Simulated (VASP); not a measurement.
Here is a VASP 6.6.1 calculation.

The input POSCAR:

```
H4C
1.0
   12.0000000000      0.0000000000      0.0000000000
    0.0000000000     12.0000000000      0.0000000000
    0.0000000000      0.0000000000     12.0000000000
C H
1 4
Direct
    0.4985080749      0.4975890657      0.4960069146
    0.4430864519      0.4550282021      0.4372947343
    0.5569217569      0.4373150311      0.5318540642
    0.4489575840      0.5353156627      0.5627271303
    0.5450666890      0.5626983566      0.4521527183
```

Contents of INCAR.step1:

```
  PREC = Accurate
  ENCUT = 580
  ISMEAR = 0
  SIGMA = 0.01
  LREAL = False
  LASPH = True
  NELM = 120
  NBANDS = 12
  GGA = PE
  ALGO = Normal
  EDIFF = 1E-5
  LWAVE = True
  LCHARG = False
  GGA_COMPAT = False
  NELMDL = -8
```

File INCAR.step2:

```
  PREC = Accurate
  ENCUT = 580
  EDIFF = 1E-6
  ISMEAR = 0
  SIGMA = 0.01
  LREAL = False
  LASPH = True
  NELM = 120
  ALGO = Normal
  ISIF = 2
  LWAVE = False
  LCHARG = False
  METAGGA = R2SCAN
  LMIXTAU = True
  NBANDS = 12
  ISTART = 1
  GGA_COMPAT = False
```

KPOINTS

```
regular mesh
0
Gamma
  1 1 1
```

Potentials or basis: VASP PAW PBE potentials, release 64 (C, H).

Run with:

```console
$ cat potpaw_PBE.64/C/POTCAR potpaw_PBE.64/H/POTCAR > POTCAR
$ cp INCAR.step1 INCAR
$ mpirun -np 1 vasp_gam > vasp.out
$ cp INCAR.step2 INCAR
$ mpirun -np 1 vasp_gam > vasp.out
```

Question: Predict the largest force.

Answer: 0.213 eV/Å.

Question: What does it give for the gap between the frontier levels?

Answer: 9.70 eV.

Forces on the atoms (eV/Å):
```
C    0.000  0.000  0.000
H    0.129  0.099  0.137
H   -0.136  0.140 -0.084
H    0.115 -0.088 -0.156
H   -0.108 -0.152  0.102
```

Caveat: the PAW data sets were made with another functional, which shifts forces and pressure a little.

Time and hardware: the r2SCAN single point behind this (5 atoms in its input) needed 8.9 min (wall time) on one MPI rank of Intel Xeon Platinum 8259CL (Skylake/Cascade Lake). The host was shared with other jobs.
